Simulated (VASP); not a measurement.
A run of VASP 6.6.1 is set up as follows.

File INCAR:

```
PREC     = Accurate       # precision mode
ENCUT    = 600            # plane-wave cutoff, eV
EDIFF    = 1E-6           # SCF threshold, eV
ISMEAR   = 0              # smearing method
SIGMA    = 0.1            # smearing width, eV
LREAL    = F              # projectors in reciprocal space
LASPH    = T              # aspherical terms in the spheres
NELM     = 120            # most SCF steps
ALGO     = Normal         # electronic algorithm
ISIF     = 2              # what is computed and relaxed
LWAVE    = F              # write WAVECAR
LCHARG   = F              # write CHGCAR
GGA      = PE             # functional
NBANDS   = 35             # bands
GGA_COMPAT= F
```

File KPOINTS:

```
regular mesh
0
Gamma
  6 6 2
```

File POSCAR:

```
MgIr4C3
1.0
    3.0119397485      0.0000000000      0.0000000000
   -1.5059698743      2.6084163369      0.0000000000
    0.0000000000      0.0000000000     12.5754880626
Mg Ir C
1 4 3
Direct
    0.6666666667      0.3333333333      0.0000000000
    0.0000000000      0.0000000000      0.1845932241
    0.0000000000      0.0000000000      0.6021761225
    0.0000000000      0.0000000000      0.3978238775
    0.0000000000      0.0000000000      0.8154067759
    0.6666666667      0.3333333333      0.5000000000
    0.3333333333      0.6666666667      0.2659022933
    0.3333333333      0.6666666667      0.7340977067
```

Potentials or basis: VASP PAW PBE potentials, release 64 (Mg, Ir, C).

The run is started by

```console
$ cat potpaw_PBE.64/Mg/POTCAR potpaw_PBE.64/Ir/POTCAR potpaw_PBE.64/C/POTCAR > POTCAR
$ mpirun -np 1 vasp_std > vasp.out
```

Task: What does it give for the pressure?

Result: 1.9 GPa.

Task: What does it give for the largest force?

Result: 0.301 eV/Å.

Forces in eV/Å, atoms in the order of the input:
```
Mg   0.000  0.000  0.000
Ir   0.000  0.000 -0.084
Ir   0.000  0.000 -0.301
Ir   0.000  0.000  0.301
Ir   0.000  0.000  0.084
C    0.000  0.000  0.000
C    0.000  0.000 -0.067
C    0.000  0.000  0.067
```

Caveat: the k points lie up to 0.40 Å⁻¹ apart, too coarse for converged energies and pressures of a metal.

Run time: the PBE single point behind this (8 atoms in its input) needed 90 s of wall time on one MPI rank of Intel Xeon 8481C. The host was shared with other jobs.
